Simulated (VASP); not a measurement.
# Al5Ni2 (an interface model) in VASP: single point with PBEsol

Aim: the single point of Al5Ni2 (an interface model) with PBEsol.

All numbers are computed with VASP 6.6.1; they aren't measurements. Logs are shortened: lines on timing, memory, paths and dates and some standing lists are left out, and cuts for length are marked.

### Step 1. The cell of the first run

The cell holds layers of an interface, 28 atoms: a = 2.862 Å, b = 8.095 Å, c = 26.664 Å, α = 90.00°, β = 90.00°, γ = 90.00°.

### Step 2. Single point, PBEsol

Contents of INCAR:

```
SYSTEM = Al5Ni2
  PREC = Accurate
  ENCUT = 520
  EDIFF = 1E-6
  ISMEAR = 1
  SIGMA = 0.1
  LREAL = .FALSE.
  LASPH = .TRUE.
  NELM = 120
  ALGO = Normal
  ISIF = 2
  LWAVE = .FALSE.
  LCHARG = .TRUE.
  LDIPOL = .TRUE.
  IDIPOL = 3
  DIPOL = 0.5 0.5 0.471
  GGA = PS
  LELF = .TRUE.
  LVHAR = .TRUE.
  LVACPOTAV = .TRUE.
  NBANDS = 90
  GGA_COMPAT = .FALSE.
  NELMDL = -8
```

Contents of KPOINTS:

```
Automatic mesh
0
G
  8 3 1
  0 0 0
```

Contents of POSCAR:

```
Al5Ni2
1.0
    2.8620229892      0.0000000000      0.0000000000
    0.0000000000      8.0950234775      0.0000000000
    0.0000000000      0.0000000000     26.6644112102
Ni Al
8 20
Direct
    0.0000000000      0.0000000000      0.2250190320
    0.0000000000      0.5000000000      0.2250190320
    0.0000000000      0.2500000000      0.3050472602
    0.0000000000      0.7500000000      0.2998906535
    0.0000000000      0.4992885281      0.3760635452
    0.0000000000      0.0007114719      0.3760635452
    0.0000000000      0.7500000000      0.4446508850
    0.0000000000      0.2500000000      0.4580750459
    0.5000000000      0.2500000000      0.2250190320
    0.5000000000      0.7500000000      0.2250190320
    0.5000000000      0.4982344307      0.2990545657
    0.5000000000      0.0017655693      0.2990545657
    0.5000000000      0.7500000000      0.3727759145
    0.5000000000      0.2500000000      0.3802682428
    0.5000000000     -0.0058076225      0.4520825028
    0.5000000000      0.5058076225      0.4520825028
    0.0000000000      0.7500000000      0.5326010473
    0.0000000000      0.0871385824      0.5364569531
    0.0000000000      0.4128614176      0.5364569531
    0.5000000000      0.9159386868      0.6078286611
    0.5000000000      0.2500000000      0.6125853166
    0.5000000000      0.5840613132      0.6078286611
    0.0000000000      0.0828552857      0.6859368074
    0.0000000000      0.4171447143      0.6859368074
    0.0000000000      0.7500000000      0.6835911227
    0.5000000000      0.2500000000      0.7626731456
    0.5000000000      0.5843691139      0.7616128351
    0.5000000000      0.9156308861      0.7616128351
```

Potentials or basis: VASP PAW PBE potentials, release 64 (Ni, Al).

Started as:

```bash
$ cat potpaw_PBE.64/Ni/POTCAR potpaw_PBE.64/Al/POTCAR > POTCAR
$ mpirun -np 1 vasp_std > vasp.out
```

OUTCAR:

```text
SYSTEM = Al5Ni2
   PREC = Accurate
   ENCUT = 520
   EDIFF = 1E-6
   ISMEAR = 1
   LREAL = .FALSE.
   LASPH = .TRUE.
   NELM = 120
   ISIF = 2
   GGA = PS
   NELMDL = -8

 ion  position               nearest neighbor table
   1  0.000  0.000  0.225-  12 2.44  12 2.44   9 2.48   9 2.48  10 2.48  10 2.48   4 2.84   3 2.94

   2  0.000  0.500  0.225-  11 2.44  11 2.44   9 2.48   9 2.48  10 2.48  10 2.48   4 2.84   3 2.94

   3  0.000  0.250  0.305-  14 2.46  14 2.46  11 2.47  11 2.47  12 2.47  12 2.47   9 2.57   9 2.57
                             5 2.77   6 2.77   1 2.94   2 2.94
   4  0.000  0.750  0.300-  13 2.41  13 2.41  10 2.46  10 2.46  12 2.49  11 2.49  12 2.49  11 2.49
                             1 2.84   2 2.84   5 2.87   6 2.87
   5  0.000  0.499  0.376-  14 2.48  14 2.48  16 2.48  16 2.48  13 2.48  13 2.48  11 2.50  11 2.50
                             7 2.73   3 2.77   4 2.87   8 2.98
   6  0.000  0.001  0.376-  14 2.48  14 2.48  15 2.48  15 2.48  13 2.48  13 2.48  12 2.50  12 2.50
                             7 2.73   3 2.77   4 2.87   8 2.98
   7  0.000  0.750  0.445-  17 2.35  13 2.39  13 2.39  15 2.45  16 2.45  15 2.45  16 2.45   6 2.73
                             5 2.73
   8  0.000  0.250  0.458-  18 2.47  19 2.47  14 2.52  14 2.52  16 2.52  15 2.52  15 2.52  16 2.52
                             5 2.98   6 2.98
   9  0.500  0.250  0.225-   1 2.48   2 2.48   1 2.48   2 2.48   3 2.57   3 2.57  12 2.82  11 2.82
[... 22 lines left out ...]
                            23 2.87  23 2.87
  21  0.500  0.250  0.613-  20 2.71  22 2.71  23 2.78  24 2.78  23 2.78  24 2.78  18 2.81  19 2.81
                            18 2.81  19 2.81
  22  0.500  0.584  0.608-  20 2.69  21 2.71  19 2.76  19 2.76  17 2.81  17 2.81  25 2.82  25 2.82
                            24 2.87  24 2.87
  23  0.000  0.083  0.686-  25 2.70  24 2.71  21 2.78  21 2.78  28 2.82  28 2.82  26 2.84  26 2.84
                            20 2.87  20 2.87
  24  0.000  0.417  0.686-  25 2.70  23 2.71  21 2.78  21 2.78  27 2.82  27 2.82  26 2.84  26 2.84
                            22 2.87  22 2.87
  25  0.000  0.750  0.684-  23 2.70  24 2.70  20 2.82  22 2.82  20 2.82  22 2.82  27 2.86  28 2.86
                            27 2.86  28 2.86
  26  0.500  0.250  0.763-  27 2.71  28 2.71  23 2.84  24 2.84  23 2.84  24 2.84
  27  0.500  0.584  0.762-  28 2.68  26 2.71  24 2.82  24 2.82  25 2.86  25 2.86
  28  0.500  0.916  0.762-  27 2.68  26 2.71  23 2.82  23 2.82  25 2.86  25 2.86

  LATTYP: Found a simple orthorhombic cell.
 ALAT       =     2.8620229892
 B/A-ratio  =     2.8284271329
 C/A-ratio  =     9.3166306877

  Lattice vectors:

 A1 = (   2.8620229892,   0.0000000000,   0.0000000000)
 A2 = (   0.0000000000,   8.0950234775,   0.0000000000)
 A3 = (   0.0000000000,   0.0000000000,  26.6644112102)

Analysis of symmetry for initial positions (statically):
=====================================================================
 Subroutine PRICEL returns:
 Original cell was already a primitive cell.

 Routine SETGRP: Setting up the symmetry group for a
 simple orthorhombic supercell.

 Subroutine GETGRP returns: Found  4 space group operations
 (whereof  2 operations were pure point group operations)
 out of a pool of  8 trial point group operations.

The static configuration has the point symmetry C_1h.
 The point group associated with its full space group is C_2v.

Analysis of symmetry for dynamics (positions and initial velocities):
=====================================================================
 Subroutine PRICEL returns:
 Original cell was already a primitive cell.

 Routine SETGRP: Setting up the symmetry group for a
 simple orthorhombic supercell.

 Subroutine GETGRP returns: Found  4 space group operations
 (whereof  2 operations were pure point group operations)
 out of a pool of  8 trial point group operations.

The dynamic configuration has the point symmetry C_1h.
 The point group associated with its full space group is C_2v.

 Subroutine INISYM returns: Found  4 space group operations
 (whereof  2 operations are pure point group operations),
 and found     1 'primitive' translations

----------------------------------------------------------------------------------------

                                     Primitive cell

  volume of cell :     617.7649

  direct lattice vectors                    reciprocal lattice vectors
     2.862022989  0.000000000  0.000000000     0.349403203  0.000000000  0.000000000
     0.000000000  8.095023477  0.000000000     0.000000000  0.123532687  0.000000000
     0.000000000  0.000000000 26.664411210     0.000000000  0.000000000  0.037503172

  length of vectors
     2.862022989  8.095023477 26.664411210     0.349403203  0.123532687  0.037503172

[... 73 lines left out ...]
     0.000000000  0.041177562  0.000000000     0.000000000  0.333333333  0.000000000
     0.000000000  0.000000000  0.037503172     0.000000000  0.000000000  1.000000000

  Length of vectors
     0.043675400  0.041177562  0.037503172

  Shift w.r.t. Gamma in fractional coordinates (k-lattice)
     0.000000000  0.000000000  0.000000000

 Subroutine IBZKPT returns following result:
 ===========================================

 Found     10 irreducible k-points:

 Following reciprocal coordinates:
            Coordinates               Weight
  0.000000  0.000000  0.000000      1.000000
  0.125000  0.000000  0.000000      2.000000
  0.250000  0.000000  0.000000      2.000000
  0.375000  0.000000  0.000000      2.000000
  0.500000  0.000000  0.000000      1.000000
  0.000000  0.333333  0.000000      2.000000
  0.125000  0.333333  0.000000      4.000000
  0.250000  0.333333  0.000000      4.000000
  0.375000  0.333333  0.000000      4.000000
  0.500000  0.333333  0.000000      2.000000
   k-points           NKPTS =     10   k-points in BZ     NKDIM =     10   number of bands    NBANDS=     90
   number of dos      NEDOS =    301   number of ions     NIONS =     28
   total plane-waves  NPLWV = 288000
   dimension x,y,z NGX =    24 NGY =   60 NGZ =  200
   dimension x,y,z NGXF=    48 NGYF=  120 NGZF=  400
   ions per type =               8  20
   NGX,Y,Z   is equivalent  to a cutoff of  13.94, 12.32, 12.47 a.u.
   NGXF,Y,Z  is equivalent  to a cutoff of  27.88, 24.64, 24.94 a.u.
 SYSTEM =  Al5Ni2
   PREC   = accura    normal or accurate (medium, high low for compatibility)
   ISTART =      0    job   : 0-new  1-cont  2-samecut
   ICHARG =      2    charge: 1-file 2-atom 10-const
   ISPIN  =      1    spin polarized calculation?
   LNONCOLLINEAR =      F non collinear calculations
   LSORBIT =      F    spin-orbit coupling
   LASPH  =      T    aspherical Exc in radial PAW
   ENCUT  =  520.0 eV  38.22 Ry    6.18 a.u.   5.32 15.05 49.58*2*pi/ulx,y,z
   NELM   =    120;   NELMIN=  2; NELMDL= -8     # of ELM steps
   EDIFF  = 0.1E-05   stopping-criterion for ELM
   LREAL  =      F    real-space projection
[... 7 lines left out ...]
   TEBEG  =    0.0;   TEEND  =   0.0 temperature during run
   PSTRESS=    0.0 pullay stress
   NELECT =     140.0000    total number of electrons
   NUPDOWN=      -1.0000    fix difference up-down
   EMIN   =  10.00;   EMAX   =-10.00  energy-range for DOS
   EFERMI =   0.00;   METHOD = LEGACY
   ISMEAR =     1;   SIGMA  =   0.10  broadening in eV -4-tet -1-fermi 0-gaus
   EFERMI_NEDOS =   21; number of points for ismear=-14 and -15
   IALGO  =     38    algorithm
   IMIX   =      4    mixing-type and parameters
     AMIX     =   0.40;   BMIX     =  1.00
     AMIX_MAG =   1.60;   BMIX_MAG =  1.00
  volume/ion in A,a.u.               =      22.06       148.89
  Fermi-wavevector in a.u.,A,eV,Ry     =   0.998105  1.886146 13.554321  0.996215
  Thomas-Fermi vector in A             =   2.130307
   LORBIT       =      0    0 simple, 1 ext, 2 COOP (PROOUT), +10 PAW based schemes
   GGA     = PS    functional components
   LHFCALC =     F    Hartree Fock is set to
   AEXX    =    0.0000 exact exchange contribution
   IVDW    =     0    specifies the selected vdW correction
   LEPSILON=     F    determine dielectric tensor
   LRPA    =     F    only Hartree local field effects (RPA)
 non-spin polarized calculation
 Methfessel and Paxton  Order N= 1 SIGMA  =   0.10
  energy-cutoff  :      520.00
  volume of cell :      617.76
 maximum number of plane-waves:     16698
 NGX is ok and might be reduce to    24
   NGX = 11   NGY = 31   NGZ = 99

 dipolmoment           0.000000      0.000000      0.013892 electrons x Angstroem

 number of electron     139.9999981 magnetization

 dipolmoment           0.000000      0.000000     -0.092649 electrons x Angstroem

 Free energy of the ion-electron system (eV)
  ---------------------------------------------------
  ext. energy  EPLUGINS =         0.00000000
  ---------------------------------------------------
  free energy    TOTEN  =      -136.62722111 eV

  energy without entropy =     -136.62723445  energy(sigma->0) =     -136.62722556

 E-fermi :   3.9028     XC(G=0):  -7.6663

 val. band max:        3.8967322917   @ k =   0.3750   0.3333   0.0000
 cond. band min:       3.9136844043   @ k =   0.2500   0.3333   0.0000
 fundamental gap:      0.0169521126
 Fermi energy:         3.9028486980

 k-point     1 :       0.0000    0.0000    0.0000
  band No.  band energies     occupation
      1      -7.2835      2.00000
      2      -6.9320      2.00000
      3      -6.1814      2.00000
      4      -5.4602      2.00000
      5      -5.1095      2.00000
      6      -5.0031      2.00000
[... 839 lines left out ...]
     81       4.8170     -0.00000
     82       5.1185     -0.00000
 [bands above 82 left out]

------------------------ aborting loop because EDIFF is reached ----------------------------------------

  FORCE on cell =-STRESS in cart. coord.  units (eV):
  Direction    XX          YY          ZZ          XY          YZ          ZX
  --------------------------------------------------------------------------------------
  -------------------------------------------------------------------------------------
  Total       -4.0394733      3.0946111      0.3822002      0.0000000      0.0000000      0.0000000
  in kB      -10.4764007      8.0258942      0.9912388      0.0000000      0.0000000      0.0000000
  external PRESSURE =      -0.4864226 kB  Pullay stress =       0.0000000 kB

 VOLUME and BASIS-vectors are now :
 -----------------------------------------------------------------------------
  energy-cutoff  :      520.00
  volume of cell :      617.76
      direct lattice vectors                 reciprocal lattice vectors
     2.862022989  0.000000000  0.000000000     0.349403203  0.000000000  0.000000000
     0.000000000  8.095023477  0.000000000     0.000000000  0.123532687  0.000000000
     0.000000000  0.000000000 26.664411210     0.000000000  0.000000000  0.037503172

 POSITION                                       TOTAL-FORCE (eV/Angst)
 -----------------------------------------------------------------------------------
      0.00000      0.00000      6.00000         0.000000      0.020667      0.443055
      0.00000      4.04751      6.00000         0.000000     -0.020667      0.443055
      0.00000      2.02376      8.13391         0.000000      0.000000     -0.005804
      0.00000      6.07127      7.99641         0.000000      0.000000      0.000497
      0.00000      4.04175     10.02751         0.000000      0.000312      0.000595
      0.00000      0.00576     10.02751         0.000000     -0.000312      0.000595
[... 20 lines left out ...]
      1.43101      4.73048     20.30796         0.000000      0.004828      0.004084
      1.43101      7.41205     20.30796         0.000000     -0.004828      0.004084
 -----------------------------------------------------------------------------------
    total drift:                               -0.000000      0.000000      0.001314

  FREE ENERGIE OF THE ION-ELECTRON SYSTEM (eV)
  ---------------------------------------------------
  free  energy   TOTEN  =      -136.6272211080 eV

  energy  without entropy=     -136.6272344505  energy(sigma->0) =     -136.62722556

 vacuum level on the upper side and lower side of the slab         8.114         8.840
```

Run time: 50 min. Hardware: 1 thread of Oxide Virtual Turin-like, shared host; peak memory 0.78 GiB.

Results:

- Free energy: -136.6272 eV
- Largest force: 0.602 eV/Å
- Band gap on the k mesh: zero (bands 70 and 71 overlap by 0.69 eV)

Forces on the atoms (eV/Å):
```
Ni   0.000  0.021  0.443
Ni   0.000 -0.021  0.443
Ni   0.000  0.000 -0.006
Ni   0.000  0.000  0.000
Ni   0.000  0.000  0.001
Ni   0.000  0.000  0.001
Ni   0.000  0.000  0.003
Ni   0.000  0.000  0.002
Al   0.000  0.000 -0.331
Al   0.000  0.000 -0.602
Al   0.000 -0.001  0.006
Al   0.000  0.001  0.006
Al   0.000  0.000  0.003
Al   0.000  0.000 -0.002
Al   0.000 -0.003  0.005
Al   0.000  0.003  0.005
Al   0.000  0.000  0.001
Al   0.000 -0.012  0.000
Al   0.000  0.012  0.000
Al   0.000  0.009  0.004
Al   0.000  0.000  0.000
Al   0.000 -0.009  0.004
Al   0.000  0.004 -0.004
Al   0.000 -0.004 -0.004
Al   0.000  0.000  0.013
Al   0.000  0.000  0.004
Al   0.000  0.005  0.004
Al   0.000 -0.005  0.004
```

Caveat: the PAW data sets were made with another functional, which shifts forces and pressure a little.
